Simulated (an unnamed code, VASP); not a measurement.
**BN: VASP beside the unnamed code**

```xyz
4
Lattice="2.5227 0.0000 0.0000 -1.2613 2.1847 0.0000 0.0000 0.0000 4.1744" Properties=species:S:1:pos:R:3 pbc="T T T"
B     1.2613    0.7282    4.1732
B     0.0000    1.4565    2.0860
N     1.2613    0.7282    2.6102
N     0.0000    1.4565    0.5230
```

Alike in both runs: functional LDA; k mesh 12 × 12 × 6; occupations gaussian, width 0.02 eV; no spin polarisation.

The unnamed code relaxed the structure, and its values are those at the end. VASP's run is a single point on that final structure, the one shown.

|  | VASP | unnamed code |
| --- | --- | --- |
| version | VASP 6.6.1 | unnamed code |
| potentials or method | VASP PAW LDA potentials, release 64 (B, N), cutoff 600 eV | scalar-relativistic, plane waves, PAW |
| valence electrons in the cell | 16 | 16 |

|  | VASP | unnamed code | unnamed code less VASP |
| --- | --- | --- | --- |
| gap on the k mesh at the Fermi level (eV) | 4.90 | 4.92 | +0.020 |
| least direct gap on the mesh (eV) | 8.28 | 8.29 | +0.006 |
| pressure (GPa) | 1.0 | 0.0 | -0.96 |

LDA's correlation is that of Perdew and Zunger in VASP and of Perdew and Wang (1992) in the unnamed code.

Cost of the runs:

- unnamed code: 5.6 s of wall time on 2 threads of an Intel Xeon Platinum 8259CL (Skylake/Cascade Lake), started by `dft run input.yaml --threads 2 --pin off --max-ram 5120MiB --backend cpu --events-out ev --progress --plain --runs-dir out`.

Each time is that of a single run on a shared host, so it is rough. The unnamed code's time covers its whole relaxation, of 4 steps. The unnamed code was a development build. These times show the scale of the cost.
